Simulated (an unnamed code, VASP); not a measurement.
Two plane-wave programs on Rh

INCAR

```
SYSTEM = Rh
  PREC = Accurate
  ENCUT = 520
  EDIFF = 1E-6
  ISMEAR = 0
  SIGMA = 0.15
  LREAL = .False.
  LASPH = .True.
  NELM = 60
  ALGO = Fast
  ISIF = 2
  LWAVE = .False.
  LCHARG = .False.
  NBANDS = 38
```

Contents of KPOINTS:

```
Automatic mesh
0
Gamma
  18 18 6
  0 0 0
```

File POSCAR:

```
Rh
1.0
    2.4623479726      0.0000000000      0.0000000000
   -1.2311739863      2.6387315109      0.0000000000
    0.0000000000      0.0000000000      8.0315990299
Rh
4
Direct
    0.0000000000      0.0000000000      0.0000000000
    0.3333333333      0.6666666667      0.2500000000
    0.0000000000      0.0000000000      0.5000000000
    0.6666666667      0.3333333333      0.7500000000
```

Input for the unnamed code:

```yaml
crystal:
  lattice:
    - [2.4623479726, 0.0, 0.0]
    - [-1.2311739863, 2.6387315109, 0.0]
    - [0.0, 0.0, 8.0315990299]
  atoms:
    - { symbol: Rh, position: [0.0, 0.0, 0.0] }
    - { symbol: Rh, position: [0.3333333333, 0.6666666667, 0.25] }
    - { symbol: Rh, position: [0.0, 0.0, 0.5] }
    - { symbol: Rh, position: [0.6666666667, 0.3333333333, 0.75] }
basis:
  ecutwfc: 420
kpoints:
  mp_grid: { grid: [18, 18, 6] }
hamiltonian:
  xc: lda
  pseudopotentials: { kind: paw, paw: { folder: soft_1 } }
scf:
  occupations: { method: gaussian, width: 0.15 }
output:
  forces: true
  stress: true
  eigenvalues: true
```

Change from the starting cell: strain +e along x and -e along y -0.1100, strain +e along z and -e/2 along x and y -0.0733.

Alike in both runs: task single point; functional LDA; k mesh 18 × 18 × 6; occupations gaussian, width 0.15 eV; no spin polarisation.

|  | VASP | unnamed code |
| --- | --- | --- |
| version | VASP 6.6.1 | unnamed code |
| potentials or method | VASP PAW LDA potentials, release 64 (Rh_pv), cutoff 520 eV | scalar-relativistic, plane waves, PAW |
| valence electrons in the cell | 60 | 68 |

|  | VASP | unnamed code | unnamed code less VASP |
| --- | --- | --- | --- |
| gap on the k mesh at the Fermi level (eV) | none | none | - |
| pressure (GPa) | 20.9 | 19.9 | -1.04 |
| traceless stress, the component that is largest in VASP (GPa) | -37.48 | -37.18 | +0.295 |
| rms of the force components (eV/Å) | 0.339 | 0.332 | -0.0067 |

LDA's correlation is that of Perdew and Zunger in VASP and of Perdew and Wang (1992) in the unnamed code. Atom by atom the forces differ by 0.007 eV/Å (rms over components). A gap of «none» marks a metal or a gap that the smearing closes. VASP's potentials hold 60 valence electrons a cell and the unnamed code's 68, so a difference there can come from the potentials and not from the codes.

Cost of the runs:

- unnamed code: 31 s of wall time on 2 threads of an Arm Neoverse N1, started by `dft run input.yaml --threads 2 --pin off --max-ram 4096MiB --backend cpu --events-out ev --progress --plain --runs-dir out`.

Each time is that of a single run on a shared host, so it is rough. A time includes anything else that the run computed. The unnamed code was a development build.
